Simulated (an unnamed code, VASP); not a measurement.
W: VASP beside the unnamed code

The input POSCAR:

```
W
1.0
   -1.5847881819      1.5847881819      1.5847881819
    1.5847881819     -1.5847881819      1.5847881819
    1.5847881819      1.5847881819     -1.5847881819
W
1
Direct
    0.0000000000      0.0000000000      0.0000000000
```

INCAR.step1

```
ALGO = Normal
EDIFF = 1E-4
ENCUT = 600
GGA = PE
ISMEAR = 0
LASPH = T
LCHARG = F
LREAL = F
LWAVE = T
NELM = 80
PREC = Accurate
SIGMA = 0.1
```

Contents of INCAR.step2:

```
ALGO = Normal
EDIFF = 1E-6
EDIFFG = -0.01
ENCUT = 600
IBRION = 2
ISIF = 3
ISMEAR = 0
ISTART = 1
LASPH = T
LCHARG = F
LMIXTAU = T
LREAL = F
LWAVE = F
METAGGA = R2SCAN
NELM = 80
NSW = 100
PREC = Accurate
SIGMA = 0.1
```

Contents of KPOINTS:

```
k-points
0
Gamma
  24 24 24
```

Input for the unnamed code:

```yaml
crystal:
  lattice:
    - [-1.5847881819, 1.5847881819, 1.5847881819]
    - [1.5847881819, -1.5847881819, 1.5847881819]
    - [1.5847881819, 1.5847881819, -1.5847881819]
  atoms:
    - { symbol: W, position: [0.0, 0.0, 0.0] }
basis:
  ecutwfc: 500
kpoints:
  mp_grid: { grid: [24, 24, 24] }
hamiltonian:
  xc: r2scan
scf:
  occupations: { method: gaussian, width: 0.1 }
output:
  forces: true
  stress: true
  eigenvalues: true
relax:
  adjacent_minimum: "off"
  f_tol: 0.01
  max_steps: 80
  cell: { stress_tol: 0.05 }
```

Alike in both runs: task relaxation of cell and atoms; functional r2SCAN; k mesh 24 × 24 × 24; occupations gaussian, width 0.1 eV; no spin polarisation.

```csv
,VASP,unnamed code
version,VASP 6.6.1,unnamed code
potentials or method,"VASP PAW PBE potentials, release 64 (W_sv)","scalar-relativistic, plane waves, PAW"
plane-wave cutoff (eV),600,500
valence electrons in the cell,14,14
```

VASP gave:

| Item | Value |
| --- | --- |
| gap on the k mesh at the Fermi level, each at its own relaxed structure (eV) | none |
| relaxed volume (Å³/atom) | 15.97 |
| relaxed length of the cell vector where the two differ most in proportion (Å) | 2.748 |

**Question.** Estimate the unnamed code's values.

**Answer.** gap on the k mesh at the Fermi level, each at its own relaxed structure (eV): none; relaxed volume (Å³/atom): 15.91; relaxed length of the cell vector where the two differ most in proportion (Å): 2.744.

VASP's potentials were made for PBE, not for r2SCAN. A gap of «none» marks a metal or a gap that the smearing closes.

Neither program's run includes spin-orbit coupling.
